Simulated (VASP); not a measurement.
# GaSb (F-43m) in VASP: a series of runs, part 2 of 2

VASP 6.6.1. Earlier steps stand in the parts before.

**3. Single point, r2SCAN**

File POSCAR:

```
GaSb
1.0
    0.0000000000      3.0665753447      3.0665753447
    3.0665753447      0.0000000000      3.0665753447
    3.0665753447      3.0665753447      0.0000000000
Ga Sb
1 1
Direct
    0.0000000000      0.0000000000      0.0000000000
    0.2500000000      0.2500000000      0.2500000000
```

File INCAR.step1:

```
PREC     = Accurate       # precision mode
ENCUT    = 550            # plane-wave cutoff, eV
ISMEAR   = 0              # smearing method
SIGMA    = 0.02           # smearing width, eV
LREAL    = F              # projectors in reciprocal space
LASPH    = T              # aspherical terms in the spheres
NELM     = 120            # most SCF steps
NBANDS   = 16             # bands
GGA      = PE             # functional
ALGO     = Normal         # electronic algorithm
EDIFF    = 1E-5           # SCF threshold, eV
LWAVE    = T              # write WAVECAR
LCHARG   = F              # write CHGCAR
GGA_COMPAT= F
```

File INCAR.step2:

```
PREC     = Accurate       # precision mode
ENCUT    = 550            # plane-wave cutoff, eV
EDIFF    = 1E-6           # SCF threshold, eV
ISMEAR   = 0              # smearing method
SIGMA    = 0.02           # smearing width, eV
LREAL    = F              # projectors in reciprocal space
LASPH    = T              # aspherical terms in the spheres
NELM     = 120            # most SCF steps
ALGO     = Normal         # electronic algorithm
ISIF     = 2              # what is computed and relaxed
LWAVE    = F              # write WAVECAR
LCHARG   = F              # write CHGCAR
METAGGA  = R2SCAN         # meta-GGA
LMIXTAU  = T            
NBANDS   = 16             # bands
ISTART   = 1            
GGA_COMPAT= F
```

File KPOINTS:

```
regular mesh
0
Gamma
  10 10 10
```

Potentials or basis: VASP PAW PBE potentials, release 64 (Ga_d, Sb).

Started as:

```bash
$ cat potpaw_PBE.64/Ga_d/POTCAR potpaw_PBE.64/Sb/POTCAR > POTCAR
$ cp INCAR.step1 INCAR
$ mpirun -np 1 vasp_std > vasp.out
$ cp INCAR.step2 INCAR
$ mpirun -np 1 vasp_std > vasp.out
```

OUTCAR:

```text
PREC = Accurate
   ENCUT = 550
   EDIFF = 1E-6
   ISMEAR = 0
   LREAL = F
   LASPH = T
   NELM = 120
   ISIF = 2
   METAGGA = R2SCAN
   ISTART = 1

 ion  position               nearest neighbor table
   1  0.000  0.000  0.000-   2 2.66   2 2.66   2 2.66   2 2.66
   2  0.250  0.250  0.250-   1 2.66   1 2.66   1 2.66   1 2.66

  LATTYP: Found a face centered cubic cell.
 ALAT       =     6.1331506894

  Lattice vectors:

 A1 = (   0.0000000000,   3.0665753447,   3.0665753447)
 A2 = (   3.0665753447,   0.0000000000,   3.0665753447)
 A3 = (   3.0665753447,   3.0665753447,   0.0000000000)

Analysis of symmetry for initial positions (statically):
=====================================================================
 Subroutine PRICEL returns:
 Original cell was already a primitive cell.

 Routine SETGRP: Setting up the symmetry group for a
 face centered cubic supercell.

 Subroutine GETGRP returns: Found 24 space group operations
 (whereof 24 operations were pure point group operations)
 out of a pool of 48 trial point group operations.

The static configuration has the point symmetry T_d .

Analysis of symmetry for dynamics (positions and initial velocities):
=====================================================================
 Subroutine PRICEL returns:
 Original cell was already a primitive cell.

 Routine SETGRP: Setting up the symmetry group for a
 face centered cubic supercell.

 Subroutine GETGRP returns: Found 24 space group operations
 (whereof 24 operations were pure point group operations)
 out of a pool of 48 trial point group operations.

The dynamic configuration has the point symmetry T_d .

 Subroutine INISYM returns: Found 24 space group operations
 (whereof 24 operations are pure point group operations),
 and found     1 'primitive' translations

----------------------------------------------------------------------------------------

                                     Primitive cell

  volume of cell :      57.6754

  direct lattice vectors                    reciprocal lattice vectors
     0.000000000  3.066575345  3.066575345    -0.163048334  0.163048334  0.163048334
     3.066575345  0.000000000  3.066575345     0.163048334 -0.163048334  0.163048334
     3.066575345  3.066575345  0.000000000     0.163048334  0.163048334 -0.163048334

  length of vectors
     4.336792443  4.336792443  4.336792443     0.282407998  0.282407998  0.282407998

  position of ions in fractional coordinates (direct lattice)
     0.000000000  0.000000000  0.000000000
     0.250000000  0.250000000  0.250000000

  ion indices of the primitive-cell ions
   primitive index   ion index
                 1           1
                 2           2

----------------------------------------------------------------------------------------

 KPOINTS: regular mesh

Automatic generation of k-mesh.
 Grid dimensions read from file:
 generate k-points for:   10   10   10

 Generating k-lattice:

  Cartesian coordinates                     Fractional coordinates (reciprocal lattice)
    -0.016304833  0.016304833  0.016304833     0.100000000  0.000000000  0.000000000
     0.016304833 -0.016304833  0.016304833     0.000000000  0.100000000  0.000000000
     0.016304833  0.016304833 -0.016304833     0.000000000  0.000000000  0.100000000

  Length of vectors
     0.028240800  0.028240800  0.028240800

  Shift w.r.t. Gamma in fractional coordinates (k-lattice)
     0.000000000  0.000000000  0.000000000

 Subroutine IBZKPT returns following result:
 ===========================================

 Found     47 irreducible k-points:

 Following reciprocal coordinates:
            Coordinates               Weight
  0.000000  0.000000  0.000000      1.000000
  0.100000  0.000000  0.000000      8.000000
  0.200000  0.000000  0.000000      8.000000
  0.300000  0.000000  0.000000      8.000000
  0.400000  0.000000  0.000000      8.000000
  0.500000  0.000000  0.000000      4.000000
[... 16 lines left out ...]
  0.300000  0.300000  0.000000      6.000000
  0.400000  0.300000  0.000000     24.000000
 [... further k-points ...]
   k-points           NKPTS =     47   k-points in BZ     NKDIM =     47   number of bands    NBANDS=     16
   number of dos      NEDOS =    301   number of ions     NIONS =      2
   total plane-waves  NPLWV =  46656
   dimension x,y,z NGX =    36 NGY =   36 NGZ =   36
   dimension x,y,z NGXF=    72 NGYF=   72 NGZF=   72
   ions per type =               1   1
   NGX,Y,Z   is equivalent  to a cutoff of  13.80, 13.80, 13.80 a.u.
   NGXF,Y,Z  is equivalent  to a cutoff of  27.60, 27.60, 27.60 a.u.
 SYSTEM =  unknown system
   PREC   = accura    normal or accurate (medium, high low for compatibility)
   ISTART =      1    job   : 0-new  1-cont  2-samecut
   ICHARG =      0    charge: 1-file 2-atom 10-const
   ISPIN  =      1    spin polarized calculation?
   LNONCOLLINEAR =      F non collinear calculations
   LSORBIT =      F    spin-orbit coupling
   LASPH  =      T    aspherical Exc in radial PAW
   ENCUT  =  550.0 eV  40.42 Ry    6.36 a.u.   8.29  8.29  8.29*2*pi/ulx,y,z
   NELM   =    120;   NELMIN=  2; NELMDL=  0     # of ELM steps
   EDIFF  = 0.1E-05   stopping-criterion for ELM
   LREAL  =      F    real-space projection
   EDIFFG = 0.1E-04   stopping-criterion for IOM
   NSW    =      0    number of steps for IOM
   IBRION =     -1    ionic relax: 0-MD 1-quasi-New 2-CG
   NFREE  =      0    steps in history (QN), initial steepest desc. (CG)
   ISIF   =      2    stress and relaxation
   ISYM   =      2    0-nonsym 1-usesym 2-fastsym
   POTIM  = 0.5000    time-step for ionic-motion
   TEBEG  =    0.0;   TEEND  =   0.0 temperature during run
   PSTRESS=    0.0 pullay stress
   NELECT =      18.0000    total number of electrons
   NUPDOWN=      -1.0000    fix difference up-down
   EMIN   =  10.00;   EMAX   =-10.00  energy-range for DOS
   EFERMI =   0.00;   METHOD = LEGACY
   ISMEAR =     0;   SIGMA  =   0.02  broadening in eV -4-tet -1-fermi 0-gaus
   EFERMI_NEDOS =   21; number of points for ismear=-14 and -15
   IALGO  =     38    algorithm
   IMIX   =      4    mixing-type and parameters
     AMIX     =   0.40;   BMIX     =  1.00
     AMIX_MAG =   1.60;   BMIX_MAG =  1.00
  volume/ion in A,a.u.               =      28.84       194.61
  Fermi-wavevector in a.u.,A,eV,Ry     =   1.110458  2.098461 16.777566  1.233116
  Thomas-Fermi vector in A             =   2.247010
   LORBIT       =      0    0 simple, 1 ext, 2 COOP (PROOUT), +10 PAW based schemes
   METAGGA = R2SCAN    functional components
   LHFCALC =     F    Hartree Fock is set to
   AEXX    =    0.0000 exact exchange contribution
   IVDW    =     0    specifies the selected vdW correction
   LEPSILON=     F    determine dielectric tensor
   LRPA    =     F    only Hartree local field effects (RPA)
 non-spin polarized calculation
 Gauss-broadening in eV      SIGMA  =   0.02
  energy-cutoff  :      550.00
  volume of cell :       57.68
 maximum number of plane-waves:      1709
 NGX is ok and might be reduce to    36

 number of electron      18.0000003 magnetization

 Free energy of the ion-electron system (eV)
  ---------------------------------------------------
  ext. energy  EPLUGINS =         0.00000000
  ---------------------------------------------------
  free energy    TOTEN  =       -37.60506368 eV

  energy without entropy =      -37.60506368  energy(sigma->0) =      -37.60506368

 E-fermi :   4.7304     XC(G=0):  -9.6874

 val. band max:        4.6081080283   @ k =   0.0000   0.0000   0.0000
 cond. band min:       5.0010259294   @ k =   0.0000   0.0000   0.0000
 fundamental gap:      0.3929179011
 Fermi energy:         4.7304203463

 k-point     1 :       0.0000    0.0000    0.0000
  band No.  band energies     occupation
      1     -10.8736      2.00000
      2     -10.8736      2.00000
      3     -10.8736      2.00000
      4     -10.8180      2.00000
      5     -10.8180      2.00000
      6      -7.2704      2.00000
[... 8 lines left out ...]
     15      13.6147      0.00000
     16      13.6147      0.00000
[... 419 lines left out ...]
 k-point    24 :       0.4000    0.3000    0.0000
  band No.  band energies     occupation
      1     -10.9113      2.00000
      2     -10.8539      2.00000
      3     -10.8534      2.00000
      4     -10.8267      2.00000
      5     -10.8146      2.00000
      6      -5.5847      2.00000
[... 8 lines left out ...]
     15      15.4608      0.00000
     16      15.6693      0.00000

 [... further k-points ...]

------------------------ aborting loop because EDIFF is reached ----------------------------------------

  FORCE on cell =-STRESS in cart. coord.  units (eV):
  Direction    XX          YY          ZZ          XY          YZ          ZX
  --------------------------------------------------------------------------------------
  -------------------------------------------------------------------------------------
  Total        0.0172188      0.0172188      0.0172188      0.0000000      0.0000000     -0.0000000
  in kB        0.4783252      0.4783252      0.4783252      0.0000000      0.0000000     -0.0000000
  external PRESSURE =       0.4783252 kB  Pullay stress =       0.0000000 kB

 VOLUME and BASIS-vectors are now :
 -----------------------------------------------------------------------------
  energy-cutoff  :      550.00
  volume of cell :       57.68
      direct lattice vectors                 reciprocal lattice vectors
     0.000000000  3.066575345  3.066575345    -0.163048334  0.163048334  0.163048334
     3.066575345  0.000000000  3.066575345     0.163048334 -0.163048334  0.163048334
     3.066575345  3.066575345  0.000000000     0.163048334  0.163048334 -0.163048334

 POSITION                                       TOTAL-FORCE (eV/Angst)
 -----------------------------------------------------------------------------------
      0.00000      0.00000      0.00000         0.000000      0.000000      0.000000
      1.53329      1.53329      1.53329        -0.000000     -0.000000     -0.000000
 -----------------------------------------------------------------------------------
    total drift:                                0.000000      0.000000      0.000000

  FREE ENERGIE OF THE ION-ELECTRON SYSTEM (eV)
  ---------------------------------------------------
  free  energy   TOTEN  =       -37.6050636844 eV

  energy  without entropy=      -37.6050636844  energy(sigma->0) =      -37.60506368
```

Wall time 3.5 min (1 thread of Intel Xeon 8481C, shared host); peak memory 0.24 GiB.

What came out:

| Item | Value |
| --- | --- |
| Free energy | -37.6051 eV |
| Pressure | 0.0 GPa |
| Band gap on the k mesh | 0.39 eV |

Caveat: semilocal functionals underestimate gaps, and a narrow one can read as zero; the PAW data sets were made with another functional, which shifts forces and pressure a little; spin-orbit coupling is left out, which moves the levels of the heavy elements. A k mesh can miss the band edges.
